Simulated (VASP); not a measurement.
VN2: single point with PBEsol

VN2:

```
V N
1.0
    -2.11051    2.11051    2.42655
     2.11051   -2.11051    2.42655
     2.11051    2.11051   -2.42655
V N
2 4
Direct
  0.25000 0.25000 0.00000
  0.75000 0.75000 0.00000
  0.11496 0.61496 0.72991
  0.61496 0.88504 0.50000
  0.88504 0.38504 0.27009
  0.38504 0.11496 0.50000
```

This cell differs from its parent crystal: volume scaled by 0.97, then relaxed in part.

```
Program                : VASP 6.6.1
Task                   : single point
Functional             : PBEsol
Potentials or basis    : VASP PAW PBE potentials, release 64 (V_sv, N)
Cutoff                 : 520 eV
k mesh                 : 12 × 12 × 12
Occupations            : gaussian, width 0.1 eV
Spin                   : no spin polarisation
Dipole correction      : no
Further INCAR settings : ALGO = Normal; EDIFF = 1e-07; NBANDS = 32
```

```json
{"Pressure": "12.2 GPa", "Largest force": "0.083 eV/Å", "Band gap on the k mesh": "zero (band 23 reaches 12.64 eV, above the bottom of band 24 at 12.20 eV)"}
```

Forces in eV/Å, atoms in the order of the input:
```
V    0.000  0.000  0.000
V    0.000  0.000  0.000
N    0.058  0.058  0.000
N   -0.058  0.058  0.000
N   -0.058 -0.058  0.000
N    0.058 -0.058  0.000
```

Stress tensor (GPa, compression positive):
```
12.30  0.00  0.00
 0.00 12.30  0.00
 0.00  0.00 11.86
```

Levels at points of the mesh, in eV from the Fermi level:
```csv
k point,band 19,band 20,band 21,band 22,band 23,band 24,band 25,band 26,band 27,band 28
"(0.00, 0.00, 0.00)",-3.44,-3.24,-2.95,-2.84,-2.84,0.82,0.99,0.99,1.54,2.17
"(0.50, 0.00, 0.00)",-3.67,-3.67,-3.47,-3.47,0.17,0.17,0.81,0.81,1.17,1.17
"(0.50, 0.50, 0.00)",-5.39,-4.89,-3.06,-2.88,-1.50,0.02,0.88,1.20,2.09,2.42
"(0.50, 0.50, 0.50)",-5.05,-2.30,-2.30,-0.35,-0.25,-0.14,-0.04,0.01,2.03,2.10
```

Run time: 3 min on 1 thread of Intel(R) Xeon(R) Platinum 8488C (Sapphire Rapids), on a shared host, peak memory 0.3 GiB.

Caveat: the PAW data sets were made with another functional, which shifts forces and pressure a little; the run has no spin polarisation.
